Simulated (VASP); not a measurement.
# HfO2 in VASP: further runs

HfO2 is run at these levels: PBE+D3(BJ); tasks: single point.

All numbers are computed with VASP 6.6.1; they aren't measurements. Logs are shortened: lines on timing, memory, paths and dates and some standing lists are left out, and cuts for length are marked.

## (1) The cell of the first run

The cell holds a slab with vacuum, 3 atoms: a = 2.983 Å, b = 2.983 Å, c = 32.000 Å, α = 90.00°, β = 90.00°, γ = 120.00°.

## (2) Single point, PBE+D3(BJ)

INCAR reads:

```
SYSTEM = HfO2
ALGO = Normal
DIPOL = 0.5 0.5 0.500
EDIFF = 1E-6
ENCUT = 520
GGA = PE
GGA_COMPAT = .False.
IDIPOL = 3
ISIF = 2
ISMEAR = 0
IVDW = 12
LASPH = .True.
LCHARG = .False.
LDIPOL = .True.
LREAL = .False.
LWAVE = .False.
NBANDS = 18
NELM = 120
NELMDL = -8
PREC = Accurate
SIGMA = 0.02
```

KPOINTS reads:

```
k-points
0
Gamma
  9 9 1
  0 0 0
```

POSCAR reads:

```
HfO2
1.0
    2.9830000000      0.0000000000      0.0000000000
   -1.4915000000      2.5833537795      0.0000000000
    0.0000000000      0.0000000000     32.0000000000
Hf O
1 2
Direct
    0.0000000000      0.0000000000      0.5000000000
    0.3333333333      0.6666666667      0.5272656250
    0.6666666667      0.3333333333      0.4727343750
```

Potentials or basis: VASP PAW PBE potentials, release 64 (Hf_pv, O).

Run with:

```bash
cat potpaw_PBE.64/Hf_pv/POTCAR potpaw_PBE.64/O/POTCAR > POTCAR
mpirun -np 1 vasp_std > vasp.out
```

OUTCAR:

```text
SYSTEM = HfO2
   EDIFF = 1E-6
   ENCUT = 520
   GGA = PE
   ISIF = 2
   ISMEAR = 0
   IVDW = 12
   LASPH = .True.
   LREAL = .False.
   NELM = 120
   NELMDL = -8
   PREC = Accurate
 IVDW          = 12

 ion  position               nearest neighbor table
   1  0.000  0.000  0.500-   2 1.93   3 1.93   3 1.93   2 1.93   3 1.93   2 1.93
   2  0.333  0.667  0.527-   1 1.93   1 1.93   1 1.93
   3  0.667  0.333  0.473-   1 1.93   1 1.93   1 1.93

  LATTYP: Found a hexagonal cell.
 ALAT       =     2.9830000000
 C/A-ratio  =    10.7274555816

  Lattice vectors:

 A1 = (   2.9830000000,   0.0000000000,   0.0000000000)
 A2 = (  -1.4915000000,   2.5833537795,   0.0000000000)
 A3 = (   0.0000000000,   0.0000000000,  32.0000000000)

Analysis of symmetry for initial positions (statically):
=====================================================================
 Subroutine PRICEL returns:
 Original cell was already a primitive cell.

 Routine SETGRP: Setting up the symmetry group for a
 hexagonal supercell.

 Subroutine GETGRP returns: Found 12 space group operations
 (whereof 12 operations were pure point group operations)
 out of a pool of 24 trial point group operations.

The static configuration has the point symmetry D_3d.

Analysis of symmetry for dynamics (positions and initial velocities):
=====================================================================
 Subroutine PRICEL returns:
 Original cell was already a primitive cell.

 Routine SETGRP: Setting up the symmetry group for a
 hexagonal supercell.

 Subroutine GETGRP returns: Found 12 space group operations
 (whereof 12 operations were pure point group operations)
 out of a pool of 24 trial point group operations.

The dynamic configuration has the point symmetry D_3d.

 Subroutine INISYM returns: Found 12 space group operations
 (whereof 12 operations are pure point group operations),
 and found     1 'primitive' translations

----------------------------------------------------------------------------------------

                                     Primitive cell

  volume of cell :     246.5966

  direct lattice vectors                    reciprocal lattice vectors
     2.983000000  0.000000000  0.000000000     0.335232987  0.193546855  0.000000000
    -1.491500000  2.583353779  0.000000000     0.000000000  0.387093710  0.000000000
     0.000000000  0.000000000 32.000000000     0.000000000  0.000000000  0.031250000

  length of vectors
     2.983000000  2.983000000 32.000000000     0.387093710  0.387093710  0.031250000

  position of ions in fractional coordinates (direct lattice)
     0.000000000  0.000000000  0.500000000
     0.333333333  0.666666667  0.527265625
     0.666666667  0.333333333  0.472734375

  ion indices of the primitive-cell ions
   primitive index   ion index
                 1           1
                 2           2
                 3           3

----------------------------------------------------------------------------------------

 KPOINTS: k-points

Automatic generation of k-mesh.
 Grid dimensions read from file:
 generate k-points for:    9    9    1

 Generating k-lattice:

  Cartesian coordinates                     Fractional coordinates (reciprocal lattice)
     0.037248110  0.021505206  0.000000000     0.111111111  0.000000000  0.000000000
     0.000000000  0.043010412  0.000000000     0.000000000  0.111111111  0.000000000
     0.000000000  0.000000000  0.031250000     0.000000000  0.000000000  1.000000000

  Length of vectors
     0.043010412  0.043010412  0.031250000

  Shift w.r.t. Gamma in fractional coordinates (k-lattice)
     0.000000000  0.000000000  0.000000000

 Subroutine IBZKPT returns following result:
 ===========================================

 Found     12 irreducible k-points:

 Following reciprocal coordinates:
            Coordinates               Weight
  0.000000  0.000000  0.000000      1.000000
  0.111111 -0.000000  0.000000      6.000000
  0.222222  0.000000  0.000000      6.000000
  0.333333  0.000000  0.000000      6.000000
  0.444444  0.000000  0.000000      6.000000
  0.111111  0.111111  0.000000      6.000000
  0.222222  0.111111  0.000000     12.000000
  0.333333  0.111111  0.000000     12.000000
  0.444444  0.111111  0.000000      6.000000
  0.222222  0.222222  0.000000      6.000000
  0.333333  0.222222  0.000000     12.000000
  0.333333  0.333333  0.000000      2.000000
   k-points           NKPTS =     12   k-points in BZ     NKDIM =     12   number of bands    NBANDS=     18
   number of dos      NEDOS =    301   number of ions     NIONS =      3
   total plane-waves  NPLWV = 138240
   dimension x,y,z NGX =    24 NGY =   24 NGZ =  240
   dimension x,y,z NGXF=    48 NGYF=   48 NGZF=  480
   ions per type =               1   2
   NGX,Y,Z   is equivalent  to a cutoff of  13.38, 13.38, 12.47 a.u.
   NGXF,Y,Z  is equivalent  to a cutoff of  26.75, 26.75, 24.94 a.u.
 SYSTEM =  HfO2
   PREC   = accura    normal or accurate (medium, high low for compatibility)
   ISTART =      0    job   : 0-new  1-cont  2-samecut
   ICHARG =      2    charge: 1-file 2-atom 10-const
   ISPIN  =      1    spin polarized calculation?
   LNONCOLLINEAR =      F non collinear calculations
   LSORBIT =      F    spin-orbit coupling
   LASPH  =      T    aspherical Exc in radial PAW
   ENCUT  =  520.0 eV  38.22 Ry    6.18 a.u.   5.55  5.55 59.50*2*pi/ulx,y,z
   NELM   =    120;   NELMIN=  2; NELMDL= -8     # of ELM steps
   EDIFF  = 0.1E-05   stopping-criterion for ELM
   LREAL  =      F    real-space projection
[... 7 lines left out ...]
   TEBEG  =    0.0;   TEEND  =   0.0 temperature during run
   PSTRESS=    0.0 pullay stress
   NELECT =      22.0000    total number of electrons
   NUPDOWN=      -1.0000    fix difference up-down
   EMIN   =  10.00;   EMAX   =-10.00  energy-range for DOS
   EFERMI =   0.00;   METHOD = LEGACY
   ISMEAR =     0;   SIGMA  =   0.02  broadening in eV -4-tet -1-fermi 0-gaus
   EFERMI_NEDOS =   21; number of points for ismear=-14 and -15
   IALGO  =     38    algorithm
   IMIX   =      4    mixing-type and parameters
     AMIX     =   0.40;   BMIX     =  1.00
     AMIX_MAG =   1.60;   BMIX_MAG =  1.00
  volume/ion in A,a.u.               =      82.20       554.71
  Fermi-wavevector in a.u.,A,eV,Ry     =   0.731510  1.382353  7.280563  0.535106
  Thomas-Fermi vector in A             =   1.823744
   LORBIT       =      0    0 simple, 1 ext, 2 COOP (PROOUT), +10 PAW based schemes
   GGA     = PE    functional components
   LHFCALC =     F    Hartree Fock is set to
   AEXX    =    0.0000 exact exchange contribution
   IVDW    =    12    specifies the selected vdW correction
   LEPSILON=     F    determine dielectric tensor
   LRPA    =     F    only Hartree local field effects (RPA)
 non-spin polarized calculation
 Gauss-broadening in eV      SIGMA  =   0.02
  energy-cutoff  :      520.00
  volume of cell :      246.60
 maximum number of plane-waves:      6731
 NGX is ok and might be reduce to    24
   NGX = 11   NGY = 11   NGZ =119

 dipolmoment           0.000000      0.000000      0.000000 electrons x Angstroem

 number of electron      22.0000000 magnetization

 dipolmoment           0.000000      0.000000     -0.000000 electrons x Angstroem

 Free energy of the ion-electron system (eV)
  ---------------------------------------------------
  ext. energy  EPLUGINS =         0.00000000
  ---------------------------------------------------
  free energy    TOTEN  =       -27.83809149 eV

  energy without entropy =      -27.83809149  energy(sigma->0) =      -27.83809149

 E-fermi :  -6.3017     XC(G=0):  -1.8404

 val. band max:       -6.3896002804   @ k =   0.2222   0.1111   0.0000
 cond. band min:      -0.3854360814   @ k =   0.3333   0.3333   0.0000
 fundamental gap:      6.0041641991
 Fermi energy:        -6.3017404107

 k-point     1 :       0.0000    0.0000    0.0000
  band No.  band energies     occupation
      1     -34.4905      2.00000
      2     -33.5743      2.00000
      3     -33.5743      2.00000
      4     -24.5281      2.00000
      5     -21.2611      2.00000
      6     -11.1850      2.00000
[... 10 lines left out ...]
     17       1.5450      0.00000
     18       1.6992      0.00000

 k-point     2 :       0.1111   -0.0000    0.0000
  band No.  band energies     occupation
      1     -34.4347      2.00000
      2     -33.8792      2.00000
      3     -33.6205      2.00000
      4     -24.1029      2.00000
      5     -21.5484      2.00000
      6     -11.0036      2.00000
[... 10 lines left out ...]
     17       1.8143      0.00000
     18       1.9470      0.00000

 k-point     3 :       0.2222    0.0000    0.0000
  band No.  band energies     occupation
      1     -34.5741      2.00000
      2     -34.2702      2.00000
      3     -33.7353      2.00000
      4     -23.2550      2.00000
      5     -22.0548      2.00000
      6     -10.6880      2.00000
[... 10 lines left out ...]
     17       2.4924      0.00000
     18       2.6204      0.00000

 k-point     4 :       0.3333    0.0000    0.0000
  band No.  band energies     occupation
      1     -35.2288      2.00000
      2     -34.0945      2.00000
      3     -33.8622      2.00000
      4     -23.3371      2.00000
      5     -21.5676      2.00000
      6     -11.0262      2.00000
[... 123 lines left out ...]
      4     -22.7466      2.00000
      5     -21.9484      2.00000
      6     -10.3728      2.00000
[... 10 lines left out ...]
     17       4.6842      0.00000
     18       4.8169      0.00000

 k-point    11 :       0.3333    0.2222    0.0000
  band No.  band energies     occupation
      1     -35.3500      2.00000
      2     -34.5490      2.00000
      3     -33.9245      2.00000
      4     -22.8424      2.00000
      5     -21.6241      2.00000
      6     -10.6277      2.00000
[... 10 lines left out ...]
     17       6.5996      0.00000
     18       6.7468      0.00000

 k-point    12 :       0.3333    0.3333    0.0000
  band No.  band energies     occupation
      1     -35.0308      2.00000
      2     -35.0308      2.00000
      3     -33.8987      2.00000
      4     -22.1933      2.00000
      5     -22.1933      2.00000
      6      -9.6634      2.00000
[... 10 lines left out ...]
     17       6.6953      0.00000
     18       7.8651      0.00000

------------------------ aborting loop because EDIFF is reached ----------------------------------------

 vacuum level on the upper side and lower side of the slab       (xc-potential included)        -0.007        -0.007

 Edisp (eV)   -0.38918

 E8    (eV) :    -0.1767

  FORCE on cell =-STRESS in cart. coord.  units (eV):
  Direction    XX          YY          ZZ          XY          YZ          ZX
  --------------------------------------------------------------------------------------
  -------------------------------------------------------------------------------------
  Total      20.26606    20.26606     9.60035     0.00000     0.00000     0.00000
  in kB     131.67179   131.67179    62.37499     0.00000     0.00000     0.00000
  external pressure =      108.57 kB  Pullay stress =        0.00 kB

 VOLUME and BASIS-vectors are now :
 -----------------------------------------------------------------------------
  energy-cutoff  :      520.00
  volume of cell :      246.60
      direct lattice vectors                 reciprocal lattice vectors
     2.983000000  0.000000000  0.000000000     0.335232987  0.193546855  0.000000000
    -1.491500000  2.583353779  0.000000000     0.000000000  0.387093710  0.000000000
     0.000000000  0.000000000 32.000000000     0.000000000  0.000000000  0.031250000

 POSITION                                       TOTAL-FORCE (eV/Angst)
 -----------------------------------------------------------------------------------
      0.00000      0.00000     16.00000        -0.000000      0.000000      0.000000
     -0.00000      1.72224     16.87250        -0.000000     -0.000000      5.533161
      1.49150      0.86112     15.12750         0.000000      0.000000     -5.533161
 -----------------------------------------------------------------------------------
    total drift:                                0.000000      0.000000     -0.000000

  FREE ENERGIE OF THE ION-ELECTRON SYSTEM (eV)
  ---------------------------------------------------
  free  energy   TOTEN  =       -28.2272725474 eV

  energy  without entropy=      -28.2272725474  energy(sigma->0) =      -28.22727255

 vacuum level on the upper side and lower side of the slab         1.336         1.336
```

Run time: 49 s. Hardware: 1 thread of Intel Xeon 6975P-C (Granite Rapids), shared host; peak memory 0.39 GiB.

Results:

| Item | Value |
| --- | --- |
| Free energy | -28.2273 eV |
| Largest force | 5.533 eV/Å |
| Band gap on the k mesh | 6.00 eV (least direct gap 6.32 eV) |
| Dispersion energy per atom | -0.130 eV |

Forces on the atoms (eV/Å):
```
Hf   0.000  0.000  0.000
O    0.000  0.000  5.533
O    0.000  0.000 -5.533
```

Levels at points of the mesh, in eV from the valence-band top:
```
           k point  band 7  band 8  band 9  band 10  band 11  band 12  band 13  band 14  band 15  band 16
(0.00, 0.00, 0.00)   -4.80   -4.15   -1.17    -0.07    -0.07     6.31     6.31     6.74     7.31     7.71
```

Caveat: spin-orbit coupling is left out, which moves the levels of the heavy elements.

## (3) Single point, PBE+D3(BJ)

INCAR reads:

```
SYSTEM = HfO2
PREC = Accurate
ENCUT = 520
EDIFF = 1E-6
ISMEAR = 0
SIGMA = 0.02
LREAL = .FALSE.
LASPH = .TRUE.
NELM = 120
ALGO = Normal
ISIF = 2
LWAVE = .FALSE.
LCHARG = .FALSE.
LDIPOL = .TRUE.
IDIPOL = 3
DIPOL = 0.5 0.5 0.500
GGA = PE
IVDW = 12
NBANDS = 18
GGA_COMPAT = .FALSE.
NELMDL = -8
```

KPOINTS reads:

```
regular mesh
0
G
  9 9 1
  0 0 0
```

POSCAR reads:

```
HfO2
1.0
    2.9830000000      0.0000000000      0.0000000000
   -1.4915000000      2.5833537795      0.0000000000
    0.0000000000      0.0000000000     32.0000000000
Hf O
1 2
Direct
    0.0000000000      0.0000000000      0.5000000000
    0.3333333333      0.6666666667      0.5293750000
    0.6666666667      0.3333333333      0.4706250000
```

Potentials or basis: VASP PAW PBE potentials, release 64 (Hf_pv, O).

Run with:

```bash
cat potpaw_PBE.64/Hf_pv/POTCAR potpaw_PBE.64/O/POTCAR > POTCAR
mpirun -np 1 vasp_std > vasp.out
```

It took 46 s on 1 thread of Intel Xeon 6975P-C (Granite Rapids), shared host; peak memory 0.39 GiB.

The run converged. Its results:

| Item | Value |
| --- | --- |
| Free energy | -28.8464 eV |
| Largest force | 3.660 eV/Å |
| Band gap on the k mesh | 5.63 eV (least direct gap 5.92 eV) |
| Dispersion energy per atom | -0.129 eV |

Forces in eV/Å, atoms in the order of the input:
```
Hf   0.000  0.000  0.000
O    0.000  0.000  3.660
O    0.000  0.000 -3.660
```

Levels at points of the mesh, in eV from the valence-band top:
```tsv
k point	band 8	band 9	band 10	band 11	band 12	band 13	band 14	band 15
(0.00, 0.00, 0.00)	-4.06	-1.01	-0.10	-0.10	6.18	6.18	7.00	7.66
```

Caveat: spin-orbit coupling is left out, which moves the levels of the heavy elements.

## (4) Single point, PBE+D3(BJ)

INCAR reads:

```
SYSTEM = HfO2
  ALGO = Normal
  DIPOL = 0.5 0.5 0.500
  EDIFF = 1E-6
  ENCUT = 520
  GGA = PE
  GGA_COMPAT = .False.
  IDIPOL = 3
  ISIF = 2
  ISMEAR = 0
  IVDW = 12
  LASPH = .True.
  LCHARG = .False.
  LDIPOL = .True.
  LREAL = .False.
  LWAVE = .False.
  NBANDS = 18
  NELM = 120
  NELMDL = -8
  PREC = Accurate
  SIGMA = 0.02
```

KPOINTS reads:

```
k-points
0
Gamma
  9 9 1
  0 0 0
```

POSCAR reads:

```
HfO2
1.0
    2.9830000000      0.0000000000      0.0000000000
   -1.4915000000      2.5833537795      0.0000000000
    0.0000000000      0.0000000000     32.0000000000
Hf O
1 2
Direct
    0.0000000000      0.0000000000      0.5000000000
    0.3333333333      0.6666666667      0.5314843750
    0.6666666667      0.3333333333      0.4685156250
```

Run with:

```bash
cat potpaw_PBE.64/Hf_pv/POTCAR potpaw_PBE.64/O/POTCAR > POTCAR
mpirun -np 1 vasp_std > vasp.out
```

Run time: 50 s. Hardware: 1 thread of Intel Xeon 6975P-C (Granite Rapids), shared host; peak memory 0.38 GiB.

Results (log left out):

```
Free energy                : -29.2206 eV
Largest force              : 1.907 eV/Å
Band gap on the k mesh     : 5.10 eV (least direct gap 5.45 eV)
Dispersion energy per atom : -0.128 eV
```

Forces on the atoms (eV/Å):
```
Hf   0.000  0.000  0.000
O    0.000  0.000  1.907
O    0.000  0.000 -1.907
```

Levels at points of the mesh, in eV from the valence-band top:
| k point | band 8 | band 9 | band 10 | band 11 | band 12 | band 13 | band 14 | band 15 |
| --- | --- | --- | --- | --- | --- | --- | --- | --- |
| (0.00, 0.00, 0.00) | -3.76 | -0.88 | -0.07 | -0.07 | 6.03 | 6.03 | 7.18 | 7.98 |

Caveat: spin-orbit coupling is left out, which moves the levels of the heavy elements.

## (5) Summary

| cell | gap on the mesh (eV) | largest force (eV/Å) |
| --- | --- | --- |
| as given, atomic positions A | 6.00 | 5.53 |
| as given, atomic positions B | 5.63 | 3.66 |
| as given, atomic positions C | 5.10 | 1.91 |

Alike in all rows: task single point; level PBE+D3(BJ); potentials or basis VASP PAW PBE potentials, release 64 (Hf_pv, O); no spin polarisation; k mesh 9 × 9 × 1; cutoff (eV) 520; smearing gaussian 0.02 eV.

Caveats: spin-orbit coupling is left out, which moves the levels of the heavy elements.

Absolute energies hang on the potentials; compare differences alone.
